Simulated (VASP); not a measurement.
Crystal: CrBrO.

```
Cr O Br
1.0
     3.83688    0.00000    0.00000
     0.00000    3.21015    0.00000
     0.00000    0.00000    8.30347
Cr O Br
2 2 2
Direct
  0.25000 0.25000 0.10200
  0.75000 0.75000 0.89800
  0.25000 0.75000 0.96500
  0.75000 0.25000 0.03500
  0.25000 0.75000 0.32000
  0.75000 0.25000 0.68000
```

- Program: VASP 6.6.1
- Task: relaxation of cell and atoms
- Functional: LDA
- Potentials or basis: VASP PAW LDA potentials, release 64 (Cr_pv, O, Br)
- Cutoff: 600 eV
- k mesh: 5 × 6 × 2
- Occupations: fermi-dirac, width 0.1 eV
- Spin: no spin polarisation

At the start: pressure -6.0 GPa; volume 17.05 Å³/atom.

Task: Where does the relaxation end?

Result: Over 28 steps the energy falls by 107.8 meV/atom and the volume is 15.07 Å³/atom (-11.6 %); space group Pmmn (No. 59, to 0.1 Å) before and after.

Step by step:
```csv
step,energy change (eV),largest force (eV/Å),pressure (GPa),volume (Å³)
1,0.0000,1.1195,-5.99,102.27
2,-0.1709,0.7299,6.27,93.07
3,-0.2265,0.6533,1.60,95.89
4,-0.2882,0.4743,-0.04,96.59
5,-0.2954,0.4425,-0.76,96.95
6,-0.3540,0.5603,-1.21,96.81
7,-0.4856,0.5891,-2.65,96.29
8,-0.4904,0.6226,-3.27,96.00
9,-0.4934,0.6127,-3.00,96.12
10,-0.5368,0.4912,-1.69,94.59
11,-0.5542,0.5750,0.03,92.68
12,-0.5865,0.3727,-0.06,92.51
13,-0.6121,0.1271,-0.14,92.18
14,-0.6307,0.0698,-0.29,91.98
15,-0.6444,0.0533,-0.41,91.59
16,-0.6452,0.0562,0.22,91.14
17,-0.6452,0.0558,0.12,91.20
18,-0.6456,0.0375,0.00,91.22
19,-0.6457,0.0450,-0.10,91.23
20,-0.6460,0.0288,-0.06,91.13
21,-0.6462,0.0125,-0.06,91.03
22,-0.6464,0.0202,-0.09,90.84
23,-0.6465,0.0171,0.12,90.62
24,-0.6465,0.0173,0.11,90.63
25,-0.6466,0.0078,0.06,90.59
26,-0.6467,0.0186,-0.06,90.47
27,-0.6467,0.0116,-0.05,90.50
28,-0.6468,0.0087,-0.01,90.41
```

Final structure:
```cif
data_structure
_symmetry_space_group_name_H-M 'P 1'
_symmetry_Int_Tables_number 1
_cell_length_a 3.7442
_cell_length_b 3.1929
_cell_length_c 7.5626
_cell_angle_alpha 90.000
_cell_angle_beta 90.000
_cell_angle_gamma 90.000
_cell_volume 90.41
loop_
_atom_site_label
_atom_site_type_symbol
_atom_site_fract_x
_atom_site_fract_y
_atom_site_fract_z
_atom_site_occupancy
Cr1 Cr 0.25000 0.25000 0.08321 1
Cr2 Cr 0.75000 0.75000 0.91679 1
O1 O 0.25000 0.75000 0.92309 1
O2 O 0.75000 0.25000 0.07691 1
Br1 Br 0.25000 0.75000 0.32385 1
Br2 Br 0.75000 0.25000 0.67615 1
```

Caveat: the k points lie up to 0.42 Å⁻¹ apart in the final cell; the run has no spin polarisation.

The LDA cell relaxation behind this (6 atoms in its input) took 27 min of wall time on one MPI rank of AMD EPYC 7R13 (Zen 3). The command was `mpirun -np 1 vasp_std > vasp.out`. The host was shared with other jobs.
